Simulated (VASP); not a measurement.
# EuAl4Si2Rh: relaxation of shape and atoms at fixed volume with PBE+U

Crystal: EuAl4Si2Rh.

```
CELL_PARAMETERS angstrom
4.19660 0.00000 0.00000
0.00000 4.19660 0.00000
0.00000 0.00000 8.28426
ATOMIC_POSITIONS crystal
Eu 0.00000 0.00000 0.50000
Al 0.00000 0.50000 0.16746
Al 0.50000 0.00000 0.16746
Al 0.00000 0.50000 0.83254
Al 0.50000 0.00000 0.83254
Si 0.50000 0.50000 0.35553
Si 0.50000 0.50000 0.64447
Rh 0.00000 0.00000 0.00000
```

```yaml
Program: VASP 6.6.1
Task: relaxation of shape and atoms at fixed volume
Functional: PBE
Potentials_or_basis: VASP PAW PBE potentials, release 64 (Eu, Al, Si, Rh_pv)
Cutoff: 600 eV
k_mesh: 4 × 4 × 2
Occupations: gaussian, width 0.05 eV
Spin: collinear spin, ferromagnetic start
Starting_moments: "[7.57, -0.01, -0.01, -0.01, -0.01, -0.02, -0.02, -0.01] μB"
Hubbard_terms: Eu f U = 6.0 eV
Dipole_correction: no
Further_INCAR_settings: ALGO = Normal; EDIFF = 1e-07; IBRION = 2; EDIFFG = -0.01; NSW = 60; ISIF = 4
```

```json
{"Energy gained by relaxing": "0.0 meV/atom", "Ionic steps": "5", "Pressure after relaxing": "0.6 GPa", "Net moment": "7.00 μB per cell", "Site moments": "Eu +6.70; Al -0.00; Si -0.01; Rh -0.01 μB", "Valence electrons inside the program's atomic spheres": "Eu 14.91; Al 0.77; Si 1.69; Rh 14.13"}
```

Step by step:
```csv
step,energy change (eV),largest force (eV/Å),pressure (GPa),volume (Å³)
1,0.0000,0.0268,0.54,145.90
2,-0.0001,0.0135,0.56,145.90
3,-0.0002,0.0140,0.58,145.90
4,-0.0002,0.0140,0.58,145.90
5,-0.0002,0.0003,0.58,145.90
```

Final structure:
```yaml
crystal:
  lattice:
    - [4.19814, 0.00000, 0.00000]
    - [0.00000, 4.19814, 0.00000]
    - [0.00000, 0.00000, 8.27817]
  atoms:
    - { symbol: Eu, position: [0.00000, 0.00000, 0.50000] }
    - { symbol: Al, position: [0.00000, 0.50000, 0.16719] }
    - { symbol: Al, position: [0.50000, 0.00000, 0.16719] }
    - { symbol: Al, position: [0.00000, 0.50000, 0.83281] }
    - { symbol: Al, position: [0.50000, 0.00000, 0.83281] }
    - { symbol: Si, position: [0.50000, 0.50000, 0.35531] }
    - { symbol: Si, position: [0.50000, 0.50000, 0.64469] }
    - { symbol: Rh, position: [0.00000, 0.00000, 0.00000] }
```

Levels at points of the mesh, in eV from the Fermi level:
Spin up:
```csv
k point,band 26,band 27,band 28,band 29,band 30,band 31,band 32,band 33
"(0.00, 0.00, 0.00)",-1.35,-1.30,-1.17,-1.17,0.28,0.59,0.73,0.73
"(0.50, 0.00, 0.00)",-1.39,-1.28,-0.54,0.20,0.59,0.73,0.88,1.17
"(0.50, 0.50, 0.00)",-1.50,-1.46,-1.43,-1.42,-1.42,1.01,1.34,2.50
"(0.00, 0.00, 0.50)",-1.45,-1.01,-1.01,-0.13,0.70,0.95,1.38,1.44
"(0.50, 0.00, 0.50)",-1.39,-1.36,-1.17,-0.22,0.10,0.28,1.39,2.27
"(0.50, 0.50, 0.50)",-1.48,-1.45,-1.43,-1.42,-1.42,0.75,1.69,1.69
```
Spin down:
```tsv
k point	band 18	band 19	band 20	band 21	band 22	band 23	band 24	band 25	band 26	band 27
(0.00, 0.00, 0.00)	-2.36	-2.14	-1.10	-1.10	-1.08	0.03	0.62	0.62	0.80	1.60
(0.50, 0.00, 0.00)	-2.48	-2.04	-2.04	-0.87	0.38	0.55	0.55	0.86	1.50	1.68
(0.50, 0.50, 0.00)	-2.61	-2.57	-2.57	-2.33	-2.28	-2.18	0.90	1.68	2.49	2.80
(0.00, 0.00, 0.50)	-2.46	-1.51	-1.51	-1.32	-0.03	0.48	1.11	1.49	1.55	1.55
(0.50, 0.00, 0.50)	-2.53	-2.39	-2.03	-1.70	-0.47	0.21	0.44	1.38	2.47	2.89
(0.50, 0.50, 0.50)	-2.80	-2.78	-2.78	-2.33	-2.33	-2.17	0.69	1.74	1.74	3.56
```

Eigenvalues of the final occupation matrices:
| site | spin | trace | eigenvalues |
| --- | --- | --- | --- |
| site 1 f | 1 | 6.77 | 0.96 0.96 0.97 0.97 0.97 0.97 0.98 |
| site 1 f | 2 | 0.01 | 0.00 0.00 0.00 0.00 0.00 0.00 0.00 |

It used 500 s of CPU time on 1 thread of Intel Xeon 8259CL, with other jobs on the host.

Caveat: the k points lie up to 0.38 Å⁻¹ apart in the final cell; spin-orbit coupling is left out, which moves the levels of the heavy elements. The state reached can hang on the start; a lower one may exist.
